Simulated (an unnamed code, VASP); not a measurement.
**Two plane-wave programs on Hf2TaN2**

Contents of INCAR:

```
PREC     = Accurate       # precision mode
ENCUT    = 600            # plane-wave cutoff, eV
EDIFF    = 1E-6           # SCF threshold, eV
ISMEAR   = 0              # smearing method
SIGMA    = 0.1            # smearing width, eV
LREAL    = False          # projectors in reciprocal space
LASPH    = True           # aspherical terms in the spheres
NELM     = 100            # most SCF steps
ALGO     = Normal         # electronic algorithm
ISIF     = 3              # what is computed and relaxed
LWAVE    = False          # write WAVECAR
LCHARG   = False          # write CHGCAR
GGA      = PE             # functional
IBRION   = 2              # ionic algorithm
NSW      = 90             # ionic steps
EDIFFG   = -0.04          # ionic threshold
```

File KPOINTS:

```
regular mesh
0
Gamma
  6 6 6
```

File POSCAR:

```
Hf2TaN2
1.0
    2.1010188100      1.2130237800      5.1802643900
   -2.1010188100      1.2130237800      5.1802643900
    0.0000000000     -2.4260475500      5.1802643900
Hf Ta N
2 1 2
Direct
    0.5851254700      0.5851254700      0.5851254700
    0.4148745300      0.4148745300      0.4148745300
    0.0000000000      0.0000000000      0.0000000000
    0.7023445700      0.7023445700      0.7023445700
    0.2976554300      0.2976554300      0.2976554300
```

Input for the unnamed code:

```yaml
crystal:
  lattice:
    - [2.10101881, 1.21302378, 5.18026439]
    - [-2.10101881, 1.21302378, 5.18026439]
    - [0.0, -2.42604755, 5.18026439]
  atoms:
    - { symbol: Hf, position: [0.58512547, 0.58512547, 0.58512547] }
    - { symbol: Hf, position: [0.41487453, 0.41487453, 0.41487453] }
    - { symbol: Ta, position: [0.0, 0.0, 0.0] }
    - { symbol: "N", position: [0.70234457, 0.70234457, 0.70234457] }
    - { symbol: "N", position: [0.29765543, 0.29765543, 0.29765543] }
basis:
  ecutwfc: 420
kpoints:
  mp_grid: { grid: [6, 6, 6] }
hamiltonian:
  xc: pbe
scf:
  occupations: { method: gaussian, width: 0.1 }
  lower_state_search: "off"
output:
  forces: true
  stress: true
  eigenvalues: true
relax:
  adjacent_minimum: "off"
  f_tol: 0.04
  max_steps: 70
  cell: { stress_tol: 0.4 }
```

Alike in both runs: task relaxation of cell and atoms; functional PBE; k mesh 6 × 6 × 6; occupations gaussian, width 0.1 eV; no spin polarisation.

|  | VASP | unnamed code |
| --- | --- | --- |
| version | VASP 6.6.1 | unnamed code |
| potentials or method | VASP PAW PBE potentials, release 64 (Hf_pv, Ta_pv, N) | scalar-relativistic, plane waves, PAW |
| plane-wave cutoff (eV) | 600 | 420 |
| valence electrons in the cell | 41 | 75 |

|  | VASP | unnamed code | unnamed code less VASP |
| --- | --- | --- | --- |
| gap on the k mesh at the Fermi level, each at its own relaxed structure (eV) | none | none | - |
| relaxed volume (Å³/atom) | 14.08 | 14.23 | +0.151 |
| relaxed length of the cell vector where the two differ most in proportion (Å) | 7.775 | 7.936 | +0.1608 |

A gap of «none» marks a metal or a gap that the smearing closes. VASP's potentials hold 41 valence electrons a cell and the unnamed code's 75, so a difference there can come from the potentials and not from the codes.

Spin-orbit coupling is off throughout.

Time and hardware:

|  | unnamed code | VASP |
| --- | --- | --- |
| wall time | 5.3 min | not given |
| run on | 1 thread | 1 core |
| processor | Intel Xeon at 2.5 GHz (Skylake/Cascade Lake) | Intel Xeon 6975P-C (Granite Rapids) |
| launch command | `dft run input.yaml --threads 1 --pin off --max-ram 2560MiB --backend cpu --events-out ev --progress --plain --runs-dir out` | `mpirun -np 1 vasp_std > vasp.out` |

Each run was timed once on a host shared with other jobs, which can slow it. The unnamed code's time covers its whole relaxation, of 20 steps. The unnamed code was a development build.
